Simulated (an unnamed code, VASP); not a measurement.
# NaHF2 in VASP and in the unnamed code

```
Na H F
1.0
     1.66873    1.03215    4.41595
    -1.80899    0.99897    4.47636
    -0.09886   -1.98588    4.43626
Na H F
1 1 2
Direct
  0.97549 0.02151 0.97465
  0.49139 0.55489 0.43920
  0.39636 0.41714 0.41967
  0.63675 0.50647 0.66647
```

Change from the starting cell: all atoms moved at random, cell strained at random.

Alike in both runs: task single point; functional PBEsol; k mesh 9 × 9 × 9; occupations gaussian, width 0.02 eV; no spin polarisation.

```csv
,VASP,unnamed code
version,VASP 6.6.1,unnamed code
potentials or method,"VASP PAW PBE potentials, release 64 (Na_pv, H, F), cutoff 520 eV","scalar-relativistic, plane waves, PAW"
valence electrons in the cell,22,24
```

```csv
,VASP,unnamed code,unnamed code less VASP
gap on the k mesh at the Fermi level (eV),5.89,5.92,+0.034
least direct gap on the mesh (eV),5.98,6.02,+0.033
pressure (GPa),5.0,4.7,-0.30
"traceless stress, the component that is largest in VASP (GPa)",-13.83,-13.93,-0.099
rms of the force components (eV/Å),2.606,2.553,-0.0527
```

VASP's potentials were made for PBE, not for PBEsol. Atom by atom the forces differ by 0.098 eV/Å (rms over components). VASP's potentials hold 22 valence electrons a cell and the unnamed code's 24, so a difference there can come from the potentials and not from the codes.

How long it took:

|  | VASP | unnamed code |
| --- | --- | --- |
| wall time | not given | 16 s |
| run on | 1 core | 1 thread |
| processor | virtual AMD Turin | Arm Neoverse V2 |
| launch command | `mpirun -np 1 vasp_std > vasp.out` | `dft run input.yaml --threads 1 --pin off --max-ram 2560MiB --backend cpu --events-out ev --progress --plain --runs-dir out` |

Each run was timed once on a shared host, so it is rough. A time includes anything else that the run computed. The unnamed code was a development build.
